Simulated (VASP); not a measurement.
# TaNbZn2 (P4/mmm) in VASP: single point with LDA

Aim: the single point of TaNbZn2 with LDA.

Program: VASP 6.6.1. These are calculated values, not measurements. Logs are shortened: lines on timing, memory, paths and dates and some standing lists are left out, and cuts for length are marked.

## (1) The cell of the first run

It takes space group P4/mmm (No. 123, tetragonal). The conventional cell has a = 4.018 Å, b = 4.018 Å, c = 3.994 Å, α = 90.00°, β = 90.00°, γ = 90.00°. Ta (site symmetry 4/mmm) has 8 Zn at 2.83 Å and 4 Nb at 2.84 Å within 3.7 Å. Nb (site symmetry 4/mmm) has 8 Zn at 2.83 Å and 4 Ta at 2.84 Å within 3.7 Å. Zn (site symmetry mmm) has 4 Ta at 2.83 Å and 4 Nb at 2.83 Å and 4 Zn at 2.84 Å within 3.7 Å.

## (2) Single point, LDA

INCAR

```
  PREC = Accurate
  ENCUT = 520
  EDIFF = 1E-6
  ISMEAR = 0
  SIGMA = 0.1
  LREAL = False
  LASPH = True
  NELM = 80
  ALGO = Fast
  ISIF = 2
  LWAVE = False
  LCHARG = False
  NBANDS = 32
```

KPOINTS

```
Automatic mesh
0
Gamma
  12 12 12
```

POSCAR

```
TaNbZn2
1.0
    4.0182012000      0.0000000000      0.0000000000
    0.0000000000      4.0182012000      0.0000000000
    0.0000000000      0.0000000000      3.9938572000
Ta Nb Zn
1 1 2
Direct
    0.0000000000      0.0000000000      0.0000000000
    0.5000000000      0.5000000000      0.0000000000
    0.0000000000      0.5000000000      0.5000000000
    0.5000000000      0.0000000000      0.5000000000
```

Potentials or basis: VASP PAW LDA potentials, release 64 (Ta_pv, Nb_sv, Zn).

On the command line:

```
> cat potpaw_LDA.64/Ta_pv/POTCAR potpaw_LDA.64/Nb_sv/POTCAR potpaw_LDA.64/Zn/POTCAR > POTCAR
> mpirun -np 1 vasp_std > vasp.out
```

OUTCAR:

```text
PREC = Accurate
   ENCUT = 520
   EDIFF = 1E-6
   ISMEAR = 0
   LREAL = False
   LASPH = True
   NELM = 80
   ISIF = 2

 ion  position               nearest neighbor table
   1  0.000  0.000  0.000-   3 2.83   4 2.83   3 2.83   4 2.83   3 2.83   3 2.83   4 2.83   4 2.83
                             2 2.84   2 2.84   2 2.84   2 2.84
   2  0.500  0.500  0.000-   3 2.83   4 2.83   3 2.83   4 2.83   4 2.83   4 2.83   3 2.83   3 2.83
                             1 2.84   1 2.84   1 2.84   1 2.84
   3  0.000  0.500  0.500-   1 2.83   2 2.83   1 2.83   2 2.83   1 2.83   1 2.83   2 2.83   2 2.83
                             4 2.84   4 2.84   4 2.84   4 2.84
   4  0.500  0.000  0.500-   1 2.83   2 2.83   1 2.83   2 2.83   2 2.83   2 2.83   1 2.83   1 2.83
                             3 2.84   3 2.84   3 2.84   3 2.84

  LATTYP: Found a simple tetragonal cell.
 ALAT       =     4.0182012000
 C/A-ratio  =     0.9939415677

  Lattice vectors:

 A1 = (   4.0182012000,   0.0000000000,   0.0000000000)
 A2 = (   0.0000000000,   4.0182012000,   0.0000000000)
 A3 = (   0.0000000000,   0.0000000000,   3.9938572000)

Analysis of symmetry for initial positions (statically):
=====================================================================
 Subroutine PRICEL returns:
 Original cell was already a primitive cell.

 Routine SETGRP: Setting up the symmetry group for a
 simple tetragonal supercell.

 Subroutine GETGRP returns: Found 16 space group operations
 (whereof 16 operations were pure point group operations)
 out of a pool of 16 trial point group operations.

The static configuration has the point symmetry D_4h.

Analysis of symmetry for dynamics (positions and initial velocities):
=====================================================================
 Subroutine PRICEL returns:
 Original cell was already a primitive cell.

 Routine SETGRP: Setting up the symmetry group for a
 simple tetragonal supercell.

 Subroutine GETGRP returns: Found 16 space group operations
 (whereof 16 operations were pure point group operations)
 out of a pool of 16 trial point group operations.

The dynamic configuration has the point symmetry D_4h.

 Subroutine INISYM returns: Found 16 space group operations
 (whereof 16 operations are pure point group operations),
 and found     1 'primitive' translations

----------------------------------------------------------------------------------------

                                     Primitive cell

  volume of cell :      64.4846
[... 94 lines left out ...]
   LREAL  =      F    real-space projection
   EDIFFG = 0.1E-04   stopping-criterion for IOM
   NSW    =      0    number of steps for IOM
   IBRION =     -1    ionic relax: 0-MD 1-quasi-New 2-CG
   NFREE  =      0    steps in history (QN), initial steepest desc. (CG)
   ISIF   =      2    stress and relaxation
   ISYM   =      2    0-nonsym 1-usesym 2-fastsym
   POTIM  = 0.5000    time-step for ionic-motion
   TEBEG  =    0.0;   TEEND  =   0.0 temperature during run
   PSTRESS=    0.0 pullay stress
   NELECT =      48.0000    total number of electrons
   NUPDOWN=      -1.0000    fix difference up-down
   EMIN   =  10.00;   EMAX   =-10.00  energy-range for DOS
   EFERMI =   0.00;   METHOD = LEGACY
   ISMEAR =     0;   SIGMA  =   0.10  broadening in eV -4-tet -1-fermi 0-gaus
   EFERMI_NEDOS =   21; number of points for ismear=-14 and -15
   IALGO  =     68    algorithm
   IMIX   =      4    mixing-type and parameters
     AMIX     =   0.40;   BMIX     =  1.00
     AMIX_MAG =   1.60;   BMIX_MAG =  1.00
  volume/ion in A,a.u.               =      16.12       108.79
  Fermi-wavevector in a.u.,A,eV,Ry     =   1.483668  2.803725 29.950090  2.201270
  Thomas-Fermi vector in A             =   2.597301
   LORBIT       =      0    0 simple, 1 ext, 2 COOP (PROOUT), +10 PAW based schemes
   GGA     = CA    functional components
   LHFCALC =     F    Hartree Fock is set to
   AEXX    =    0.0000 exact exchange contribution
   IVDW    =     0    specifies the selected vdW correction
   LEPSILON=     F    determine dielectric tensor
   LRPA    =     F    only Hartree local field effects (RPA)
 non-spin polarized calculation
 RMM-DIIS sequential band-by-band and
 Gauss-broadening in eV      SIGMA  =   0.10
  energy-cutoff  :      520.00
  volume of cell :       64.48
 maximum number of plane-waves:      1771
 NGX is ok and might be reduce to    30

 number of electron      48.0000068 magnetization

 Free energy of the ion-electron system (eV)
  ---------------------------------------------------
  ext. energy  EPLUGINS =         0.00000000
  ---------------------------------------------------
  free energy    TOTEN  =       -27.94894518 eV

  energy without entropy =      -27.94160421  energy(sigma->0) =      -27.94527469

 E-fermi :   6.0412     XC(G=0): -12.5432

 val. band max:        6.0379108058   @ k =   0.0833   0.0000   0.0000
 cond. band min:       6.0575463703   @ k =   0.5000   0.1667   0.4167
 fundamental gap:      0.0196355645
 Fermi energy:         6.0411580440

 k-point     1 :       0.0000    0.0000    0.0000
  band No.  band energies     occupation
      1     -48.3148      2.00000
      2     -28.2647      2.00000
      3     -28.1272      2.00000
      4     -28.1272      2.00000
      5     -24.6538      2.00000
      6     -24.4693      2.00000
[... 829 lines left out ...]
     31      12.5919      0.00000
     32      13.7379      0.00000

 [... further k-points ...]

------------------------ aborting loop because EDIFF is reached ----------------------------------------

  FORCE on cell =-STRESS in cart. coord.  units (eV):
  Direction    XX          YY          ZZ          XY          YZ          ZX
  --------------------------------------------------------------------------------------
  -------------------------------------------------------------------------------------
  Total       -4.0528091     -4.0528091     -3.9741365      0.0000000     -0.0000000      0.0000000
  in kB     -100.6956801   -100.6956801    -98.7409883      0.0000000     -0.0000000      0.0000000
  external PRESSURE =    -100.0441162 kB  Pullay stress =       0.0000000 kB

 VOLUME and BASIS-vectors are now :
 -----------------------------------------------------------------------------
  energy-cutoff  :      520.00
  volume of cell :       64.48
      direct lattice vectors                 reciprocal lattice vectors
     4.018201200  0.000000000  0.000000000     0.248867578  0.000000000  0.000000000
     0.000000000  4.018201200  0.000000000     0.000000000  0.248867578  0.000000000
     0.000000000  0.000000000  3.993857200     0.000000000  0.000000000  0.250384516

 POSITION                                       TOTAL-FORCE (eV/Angst)
 -----------------------------------------------------------------------------------
      0.00000      0.00000      0.00000         0.000000      0.000000      0.000000
      2.00910      2.00910      0.00000         0.000000      0.000000      0.000000
      0.00000      2.00910      1.99693         0.000000      0.000000      0.000000
      2.00910      0.00000      1.99693         0.000000      0.000000      0.000000
 -----------------------------------------------------------------------------------
    total drift:                                0.000000      0.000000     -0.000000

  FREE ENERGIE OF THE ION-ELECTRON SYSTEM (eV)
  ---------------------------------------------------
  free  energy   TOTEN  =       -27.9489451785 eV

  energy  without entropy=      -27.9416042057  energy(sigma->0) =      -27.94527469
```

OSZICAR:

```text
N       E                     dE             d eps       ncg     rms          rms(c)
DAV:   1     0.467260254104E+03    0.46726E+03   -0.23789E+04 12600   0.201E+03
DAV:   2     0.139324175491E+02   -0.45333E+03   -0.43680E+03 12920   0.543E+02
DAV:   3    -0.268596790345E+02   -0.40792E+02   -0.38710E+02 18472   0.150E+02
[... 16 lines left out ...]
RMM:  20    -0.279489400260E+02   -0.35976E-05   -0.40430E-05 14795   0.233E-02    0.169E-02
RMM:  21    -0.279489423310E+02   -0.23051E-05   -0.24801E-05 13846   0.201E-02    0.172E-02
RMM:  22    -0.279489437768E+02   -0.14458E-05   -0.16427E-05 13395   0.172E-02    0.146E-02
RMM:  23    -0.279489445016E+02   -0.72479E-06   -0.10698E-05 12919   0.166E-02    0.109E-02
RMM:  24    -0.279489451785E+02   -0.67686E-06   -0.72755E-06 12535   0.143E-02
   1 F= -.27948945E+02 E0= -.27945275E+02  d E =-.734097E-02
```

stdout:

```text
POSCAR found type information on POSCAR TaNbZn
 POSCAR found :  3 types and       4 ions
 scaLAPACK will be used
 LDA part: xc-table for (Slater(with rela. corr.)+CA(PZ))
 , standard interpolation
 POSCAR, INCAR and KPOINTS ok, starting setup
 FFT: planning ... GRIDC
 FFT: planning ... GRID_SOFT
 FFT: planning ... GRID
 WAVECAR not read
 entering main loop
WARNING in EDDRMM: call to ZHEGV failed, returncode =   8  4     10
WARNING in EDDRMM: call to ZHEGV failed, returncode =   8  4      8
WARNING in EDDRMM: call to ZHEGV failed, returncode =   8  4     18
WARNING in EDDRMM: call to ZHEGV failed, returncode =   8  4     22
WARNING in EDDRMM: call to ZHEGV failed, returncode =   8  4     19
WARNING in EDDRMM: call to ZHEGV failed, returncode =   8  4     13
WARNING in EDDRMM: call to ZHEGV failed, returncode =   6  3     24
WARNING in EDDRMM: call to ZHEGV failed, returncode =   8  4     23
WARNING in EDDRMM: call to ZHEGV failed, returncode =   8  4     21
WARNING in EDDRMM: call to ZHEGV failed, returncode =   6  3      9
WARNING in EDDRMM: call to ZHEGV failed, returncode =   8  4     25
WARNING in EDDRMM: call to ZHEGV failed, returncode =   6  3     18
WARNING in EDDRMM: call to ZHEGV failed, returncode =   8  4     18
WARNING in EDDRMM: call to ZHEGV failed, returncode =   6  3     24
WARNING in EDDRMM: call to ZHEGV failed, returncode =   6  3     31
WARNING in EDDRMM: call to ZHEGV failed, returncode =   8  4     26
WARNING in EDDRMM: call to ZHEGV failed, returncode =   6  3     23
WARNING in EDDRMM: call to ZHEGV failed, returncode =   6  3      8
```

Wall time 18 min (1 thread of AMD EPYC 7R13, shared host); peak memory 0.47 GiB.

Results:

| Quantity | Value |
| --- | --- |
| Free energy | -27.9489 eV |
| Pressure | -10.0 GPa |
| Band gap on the k mesh | zero (bands 24 and 25 overlap by 2.21 eV) |

Stress tensor (GPa, compression positive):
```
-10.07   0.00   0.00
  0.00 -10.07   0.00
  0.00   0.00  -9.87
```

Levels at points of the mesh, in eV from the Fermi level:
```tsv
k point	band 20	band 21	band 22	band 23	band 24	band 25	band 26	band 27	band 28	band 29
(0.00, 0.00, 0.00)	-2.22	-2.09	0.08	0.08	0.64	0.86	0.86	1.23	3.01	3.01
(0.50, 0.00, 0.00)	-0.96	-0.94	-0.87	-0.85	-0.17	0.09	1.12	1.36	1.38	1.43
(0.50, 0.50, 0.00)	-3.26	-3.26	-2.45	-2.45	-1.42	-1.33	1.40	1.74	3.30	3.30
(0.00, 0.00, 0.50)	-3.88	-2.76	-2.76	-2.18	0.43	2.02	2.02	2.06	2.65	4.65
(0.50, 0.00, 0.50)	-3.02	-2.63	-0.66	-0.61	0.37	0.67	1.46	1.76	1.80	2.12
(0.50, 0.50, 0.50)	-2.07	-1.61	-1.52	-1.35	0.03	0.03	1.74	2.11	2.13	2.21
```

Caveat: the cell stands under tension; spin-orbit coupling is left out, which moves the levels of the heavy elements.
